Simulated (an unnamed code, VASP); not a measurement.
## InSb3: VASP beside the unnamed code

INCAR

```
PREC = Accurate ; ENCUT = 500
EDIFF = 1E-7 ; ISMEAR = 0
SIGMA = 0.1 ; LREAL = False
LASPH = True ; NELM = 300
ALGO = All ; ISIF = 3
LWAVE = False ; LCHARG = False
GGA = PE ; IBRION = 2
NSW = 100 ; EDIFFG = -0.005
GGA_COMPAT = False ; NELMIN = 4
ISEARCH = 1 ; KPAR = 4
```

The input KPOINTS:

```
Automatic mesh
0
Gamma
  10 10 10
```

The input POSCAR:

```
InSb3
1.0
    4.8063670000      0.0000000000      0.0000000000
    0.0000000000      4.8063670000      0.0000000000
    0.0000000000      0.0000000000      4.8063670000
In Sb
1 3
Direct
    0.0000000000      0.0000000000      0.0000000000
    0.5000000000      0.0000000000      0.5000000000
    0.0000000000      0.5000000000      0.5000000000
    0.5000000000      0.5000000000      0.0000000000
```

Input for the unnamed code:

```yaml
crystal:
  lattice:
    - [4.806367, 0.0, 0.0]
    - [0.0, 4.806367, 0.0]
    - [0.0, 0.0, 4.806367]
  atoms:
    - { symbol: In, position: [0.0, 0.0, 0.0] }
    - { symbol: Sb, position: [0.5, 0.0, 0.5] }
    - { symbol: Sb, position: [0.0, 0.5, 0.5] }
    - { symbol: Sb, position: [0.5, 0.5, 0.0] }
basis:
  ecutwfc: 420
kpoints:
  mp_grid: { grid: [10, 10, 10] }
hamiltonian:
  xc: pbe
  pseudopotentials: { kind: paw, paw: { folder: soft_1 } }
scf:
  occupations: { method: gaussian, width: 0.1 }
output:
  forces: true
  stress: true
  eigenvalues: true
relax:
  adjacent_minimum: "off"
  f_tol: 0.005
  max_steps: 80
  cell: { stress_tol: 0.05 }
```

Alike in both runs: task relaxation of cell and atoms; functional PBE; k mesh 10 × 10 × 10; occupations gaussian, width 0.1 eV; no spin polarisation.

|  | VASP | unnamed code |
| --- | --- | --- |
| version | VASP 6.6.1 | unnamed code |
| potentials or method | VASP PAW PBE potentials, release 64 (In_d, Sb) | scalar-relativistic, plane waves, PAW |
| plane-wave cutoff (eV) | 500 | 420 |
| valence electrons in the cell | 28 | 58 |

|  | VASP | unnamed code | unnamed code less VASP |
| --- | --- | --- | --- |
| gap on the k mesh at the Fermi level, each at its own relaxed structure (eV) | none | none | - |
| relaxed volume (Å³/atom) | 27.84 | 27.89 | +0.049 |
| relaxed length of the cell vector where the two differ most in proportion (Å) | 4.811 | 4.814 | +0.0028 |

A gap of «none» marks a metal or a gap that the smearing closes. VASP's potentials hold 28 valence electrons a cell and the unnamed code's 58, so a difference there can come from the potentials and not from the codes.

Neither program's run includes spin-orbit coupling.

Time and hardware:

|  | VASP | unnamed code |
| --- | --- | --- |
| wall time | not given | 48 s |
| run on | 4 cores (one MPI rank each) | 2 threads |
| processor | Intel Xeon Platinum 8488C (Sapphire Rapids) | Arm Neoverse N1 |
| launch command | `mpirun -np 4 vasp_std > vasp.out` | `dft run input.yaml --threads 2 --pin off --max-ram 4096MiB --backend cpu --events-out ev --progress --plain --runs-dir out` |

Each run was timed once on a host shared with other jobs, which can slow it. The unnamed code's time covers its whole relaxation, of 4 steps. The unnamed code was a development build. These times show the scale of the cost.
